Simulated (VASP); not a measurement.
# BAs (F-43m) in VASP: a series of runs

BAs is run at these levels: LDA; tasks: single point.

Program: VASP 6.6.1. These are calculated values, not measurements. Logs are shortened: lines on timing, memory, paths and dates and some standing lists are left out, and cuts for length are marked.

## 1. The cell of the first run

It takes space group F-43m (No. 216, cubic). The conventional cell has a = 4.777 Å, b = 4.777 Å, c = 4.777 Å, α = 90.00°, β = 90.00°, γ = 90.00°. B (site symmetry -43m) has 4 As at 2.07 Å within 2.7 Å. Within 2.7 Å of As (site symmetry -43m) lie 4 B at 2.07 Å.

## 2. Single point, LDA

Input file INCAR:

```
SYSTEM = BAs
PREC = Accurate
ENCUT = 520
EDIFF = 1E-7
ISMEAR = 0
SIGMA = 0.05
LREAL = .FALSE.
LASPH = .TRUE.
NELM = 80
ALGO = Normal
ISIF = 2
LWAVE = .FALSE.
LCHARG = .FALSE.
NBANDS = 11
```

Input file KPOINTS:

```
Automatic mesh
0
G
  10 10 10
  0 0 0
```

Input file POSCAR:

```
BAs
1.0
    0.0000000000      2.3885000000      2.3885000000
    2.3885000000      0.0000000000      2.3885000000
    2.3885000000      2.3885000000      0.0000000000
B As
1 1
Direct
    0.0000000000      0.0000000000      0.0000000000
    0.7500000000      0.7500000000      0.7500000000
```

Potentials or basis: VASP PAW LDA potentials, release 64 (B, As).

Command:

```bash
$ cat potpaw_LDA.64/B/POTCAR potpaw_LDA.64/As/POTCAR > POTCAR
$ mpirun -np 1 vasp_std > vasp.out
```

OUTCAR:

```text
SYSTEM = BAs
   PREC = Accurate
   ENCUT = 520
   EDIFF = 1E-7
   ISMEAR = 0
   LREAL = .FALSE.
   LASPH = .TRUE.
   NELM = 80
   ISIF = 2

 ion  position               nearest neighbor table
   1  0.000  0.000  0.000-   2 2.07   2 2.07   2 2.07   2 2.07
   2  0.750  0.750  0.750-   1 2.07   1 2.07   1 2.07   1 2.07

  LATTYP: Found a face centered cubic cell.
 ALAT       =     4.7770000000

  Lattice vectors:

 A1 = (   0.0000000000,   2.3885000000,   2.3885000000)
 A2 = (   2.3885000000,   0.0000000000,   2.3885000000)
 A3 = (   2.3885000000,   2.3885000000,   0.0000000000)

Analysis of symmetry for initial positions (statically):
=====================================================================
 Subroutine PRICEL returns:
 Original cell was already a primitive cell.

 Routine SETGRP: Setting up the symmetry group for a
 face centered cubic supercell.

 Subroutine GETGRP returns: Found 24 space group operations
 (whereof 24 operations were pure point group operations)
 out of a pool of 48 trial point group operations.

The static configuration has the point symmetry T_d .

Analysis of symmetry for dynamics (positions and initial velocities):
=====================================================================
 Subroutine PRICEL returns:
 Original cell was already a primitive cell.

 Routine SETGRP: Setting up the symmetry group for a
 face centered cubic supercell.

 Subroutine GETGRP returns: Found 24 space group operations
 (whereof 24 operations were pure point group operations)
 out of a pool of 48 trial point group operations.

The dynamic configuration has the point symmetry T_d .

 Subroutine INISYM returns: Found 24 space group operations
 (whereof 24 operations are pure point group operations),
 and found     1 'primitive' translations

----------------------------------------------------------------------------------------

                                     Primitive cell

  volume of cell :      27.2525

  direct lattice vectors                    reciprocal lattice vectors
     0.000000000  2.388500000  2.388500000    -0.209336404  0.209336404  0.209336404
     2.388500000  0.000000000  2.388500000     0.209336404 -0.209336404  0.209336404
     2.388500000  2.388500000  0.000000000     0.209336404  0.209336404 -0.209336404

  length of vectors
     3.377849094  3.377849094  3.377849094     0.362581287  0.362581287  0.362581287

  position of ions in fractional coordinates (direct lattice)
     0.000000000  0.000000000  0.000000000
     0.750000000  0.750000000  0.750000000

  ion indices of the primitive-cell ions
   primitive index   ion index
[... 85 lines left out ...]
   NELECT =       8.0000    total number of electrons
   NUPDOWN=      -1.0000    fix difference up-down
   EMIN   =  10.00;   EMAX   =-10.00  energy-range for DOS
   EFERMI =   0.00;   METHOD = LEGACY
   ISMEAR =     0;   SIGMA  =   0.05  broadening in eV -4-tet -1-fermi 0-gaus
   EFERMI_NEDOS =   21; number of points for ismear=-14 and -15
   IALGO  =     38    algorithm
   IMIX   =      4    mixing-type and parameters
     AMIX     =   0.40;   BMIX     =  1.00
     AMIX_MAG =   1.60;   BMIX_MAG =  1.00
  volume/ion in A,a.u.               =      13.63        91.95
  Fermi-wavevector in a.u.,A,eV,Ry     =   1.088018  2.056057 16.106360  1.183784
  Thomas-Fermi vector in A             =   2.224191
   LORBIT       =      0    0 simple, 1 ext, 2 COOP (PROOUT), +10 PAW based schemes
   GGA     = CA    functional components
   LHFCALC =     F    Hartree Fock is set to
   AEXX    =    0.0000 exact exchange contribution
   IVDW    =     0    specifies the selected vdW correction
   LEPSILON=     F    determine dielectric tensor
   LRPA    =     F    only Hartree local field effects (RPA)
 non-spin polarized calculation
 Gauss-broadening in eV      SIGMA  =   0.05
  energy-cutoff  :      520.00
  volume of cell :       27.25
 maximum number of plane-waves:       754
 NGX is ok and might be reduce to    28
   NGX = 13   NGY = 13   NGZ = 13

 number of electron       8.0000000 magnetization

 Free energy of the ion-electron system (eV)
  ---------------------------------------------------
  ext. energy  EPLUGINS =         0.00000000
  ---------------------------------------------------
  free energy    TOTEN  =       -12.92088566 eV

  energy without entropy =      -12.92088566  energy(sigma->0) =      -12.92088566

 E-fermi :   6.3868     XC(G=0): -10.7840

 val. band max:        6.1568574326   @ k =   0.0000   0.0000   0.0000
 cond. band min:       7.2789425622   @ k =   0.4000   0.4000   0.0000
 fundamental gap:      1.1220851296
 Fermi energy:         6.3868465507

 k-point     1 :       0.0000    0.0000    0.0000
  band No.  band energies     occupation
      1      -9.2197      2.00000
      2       6.1569      2.00000
      3       6.1569      2.00000
      4       6.1569      2.00000
      5       9.4061      0.00000
      6       9.4061      0.00000
      7       9.4061      0.00000
      8      10.8494      0.00000
      9      15.5133      0.00000
     10      19.1895      0.00000
     11      19.1895      0.00000
[... 309 lines left out ...]
 k-point    24 :       0.4000    0.3000    0.0000
  band No.  band energies     occupation
      1      -6.5909      2.00000
      2      -0.2409      2.00000
      3       2.1809      2.00000
      4       2.6745      2.00000
      5       7.8021      0.00000
      6       9.4917      0.00000
      7      14.9135      0.00000
      8      15.1453      0.00000
      9      18.0518      0.00000
     10      21.7873      0.00000
     11      22.0615      0.00000

 [... further k-points ...]

------------------------ aborting loop because EDIFF is reached ----------------------------------------

  FORCE on cell =-STRESS in cart. coord.  units (eV):
  Direction    XX          YY          ZZ          XY          YZ          ZX
  --------------------------------------------------------------------------------------
  -------------------------------------------------------------------------------------
  Total       -0.5250298     -0.5250298     -0.5250298      0.0000000     -0.0000000      0.0000000
  in kB      -30.8666033    -30.8666033    -30.8666033      0.0000000     -0.0000000      0.0000000
  external PRESSURE =     -30.8666033 kB  Pullay stress =       0.0000000 kB

 VOLUME and BASIS-vectors are now :
 -----------------------------------------------------------------------------
  energy-cutoff  :      520.00
  volume of cell :       27.25
      direct lattice vectors                 reciprocal lattice vectors
     0.000000000  2.388500000  2.388500000    -0.209336404  0.209336404  0.209336404
     2.388500000  0.000000000  2.388500000     0.209336404 -0.209336404  0.209336404
     2.388500000  2.388500000  0.000000000     0.209336404  0.209336404 -0.209336404

 POSITION                                       TOTAL-FORCE (eV/Angst)
 -----------------------------------------------------------------------------------
      0.00000      0.00000      0.00000         0.000000      0.000000     -0.000000
      3.58275      3.58275      3.58275        -0.000000     -0.000000      0.000000
 -----------------------------------------------------------------------------------
    total drift:                                0.000000      0.000000      0.000000

  FREE ENERGIE OF THE ION-ELECTRON SYSTEM (eV)
  ---------------------------------------------------
  free  energy   TOTEN  =       -12.9208856577 eV

  energy  without entropy=      -12.9208856577  energy(sigma->0) =      -12.92088566
```

OSZICAR:

```text
N       E                     dE             d eps       ncg     rms          rms(c)
DAV:   1     0.113679190453E+02    0.11368E+02   -0.38739E+03  1034   0.648E+02
DAV:   2    -0.128792070483E+02   -0.24247E+02   -0.23309E+02  1419   0.105E+02
DAV:   3    -0.136414652173E+02   -0.76226E+00   -0.76055E+00  1296   0.175E+01
DAV:   4    -0.136436475356E+02   -0.21823E-02   -0.21822E-02  1168   0.107E+00
DAV:   5    -0.136436511106E+02   -0.35750E-05   -0.35750E-05  1242   0.465E-02    0.501E+00
DAV:   6    -0.130133257598E+02    0.63033E+00   -0.16868E+00  1106   0.520E+00    0.236E+00
DAV:   7    -0.129340017002E+02    0.79324E-01   -0.19191E-01  1208   0.219E+00    0.891E-01
DAV:   8    -0.129208540322E+02    0.13148E-01   -0.23173E-02  1163   0.801E-01    0.977E-02
DAV:   9    -0.129208781850E+02   -0.24153E-04   -0.77360E-04  1145   0.169E-01    0.568E-02
DAV:  10    -0.129208843039E+02   -0.61189E-05   -0.76708E-05  1103   0.497E-02    0.126E-02
DAV:  11    -0.129208857978E+02   -0.14938E-05   -0.18294E-06  1229   0.851E-03    0.119E-02
DAV:  12    -0.129208856571E+02    0.14064E-06   -0.83011E-07  1136   0.377E-03    0.327E-03
DAV:  13    -0.129208856577E+02   -0.58270E-09   -0.32681E-08   550   0.121E-03
   1 F= -.12920886E+02 E0= -.12920886E+02  d E =-.547913E-13
```

Wall time 8.1 s (1 thread of Intel Xeon Platinum 8488C (Sapphire Rapids), shared host); peak memory 0.15 GiB.

What came out:

| Quantity | Value |
| --- | --- |
| Free energy | -12.9209 eV |
| Pressure | -3.1 GPa |
| Band gap on the k mesh | 1.12 eV, indirect (least direct gap 3.25 eV) |

A k mesh can miss the band edges. Expect the measured gap to be larger: semilocal functionals such as LDA lack the derivative discontinuity.

## 3. Single point, LDA

Input file INCAR:

```
PREC = Accurate
ENCUT = 520
EDIFF = 1E-7
ISMEAR = 0
SIGMA = 0.05
LREAL = False
LASPH = True
NELM = 60
ALGO = Normal
ISIF = 2
LWAVE = False
LCHARG = True
GGA = CA
LELF = True
LVHAR = True
NBANDS = 11
```

Input file KPOINTS:

```
Automatic mesh
0
Gamma
  12 12 12
```

POSCAR is that of step 2.

Potentials or basis: VASP PAW LDA potentials, release 64 (B, As).

Command:

```bash
$ cat potpaw_LDA.64/B/POTCAR potpaw_LDA.64/As/POTCAR > POTCAR
$ mpirun -np 1 vasp_std > vasp.out
```

Wall time 13 s (1 thread of Intel Xeon Platinum 8488C (Sapphire Rapids), shared host); peak memory 0.15 GiB.

Results (log left out):

```
Free energy            : -12.9212 eV
Pressure               : -3.1 GPa
Band gap on the k mesh : 1.13 eV, indirect (least direct gap 3.25 eV)
```

Levels at points of the mesh, in eV from the valence-band top:
```tsv
k point	band 1	band 2	band 3	band 4	band 5	band 6	band 7	band 8	band 9
(0.00, 0.00, 0.00)	-15.38	0.00	0.00	0.00	3.25	3.25	3.25	4.69	9.36
(0.50, 0.00, 0.00)	-12.52	-8.76	-1.82	-1.82	2.69	4.75	4.75	8.69	12.47
(0.50, 0.50, 0.00)	-11.24	-8.43	-4.08	-4.08	1.34	1.41	11.23	11.23	12.64
```

A k mesh can miss the band edges. As with any semilocal functional, this LDA gap is likely too small.

## 4. Single point, LDA

Input file INCAR:

```
  PREC = Accurate
  ENCUT = 520
  EDIFF = 1E-6
  ISMEAR = 0
  SIGMA = 0.05
  LREAL = F
  LASPH = T
  NELM = 80
  ALGO = Normal
  ISIF = 2
  LWAVE = F
  LCHARG = F
  NBANDS = 21
```

Input file KPOINTS:

```
Automatic mesh
0
Gamma
  9 9 4
```

Input file POSCAR:

```
BAs
1.0
    2.3885000000     -2.3885000000      0.0000000000
    2.3885000000      0.0000000000     -2.3885000000
    4.7770000000      4.7770000000      4.7770000000
B As
3 3
Direct
    0.6666666667      0.6666666667      0.3333333333
    0.0000000000      0.0000000000      0.0000000000
    0.3333333333      0.3333333333      0.6666666667
    0.6666666667      0.6666666667      0.0833333333
    1.0000000000      1.0000000000      0.7500000000
    0.3333333333      0.3333333333      0.4166666667
```

Command:

```bash
$ cat potpaw_LDA.64/B/POTCAR potpaw_LDA.64/As/POTCAR > POTCAR
$ mpirun -np 1 vasp_std > vasp.out
```

Wall time 29 s (1 thread of Intel Xeon 6975P-C (Granite Rapids), shared host); peak memory 0.21 GiB.

Results (log left out):

| Item | Value |
| --- | --- |
| Free energy | -38.7623 eV |
| Pressure | -3.1 GPa |
| Band gap on the k mesh | 1.23 eV |

Levels at points of the mesh, in eV from the valence-band top:
```
           k point  band 8  band 9  band 10  band 11  band 12  band 13  band 14  band 15  band 16  band 17
(0.00, 0.00, 0.00)   -1.51   -1.51     0.00     0.00     0.00     2.85     2.85     3.25     3.25     3.25
(0.00, 0.00, 0.50)   -1.82   -0.68    -0.68    -0.68    -0.68     2.69     3.27     3.27     4.13     4.13
```

A k mesh can miss the band edges. LDA gaps usually lie below the measured ones, often by a third to a half.

## 5. Summary

```tsv
cell	k mesh	gap on the mesh (eV)	pressure (GPa)
a = 3.378 Å, angles 60.0°, 2 atoms	10 × 10 × 10	1.12	-3.1
a = 3.378 Å, angles 60.0°, 2 atoms	12 × 12 × 12	1.13	-3.1
a = 3.378, b = 3.378, c = 8.274 Å, angles 90.0, 90.0, 60.0°, 6 atoms	9 × 9 × 4	1.23	-3.1
```

Alike in all rows: task single point; level LDA; potentials or basis VASP PAW LDA potentials, release 64 (B, As); no spin polarisation; cutoff (eV) 520; smearing gaussian 0.05 eV.

Absolute energies hang on the potentials; compare differences alone.
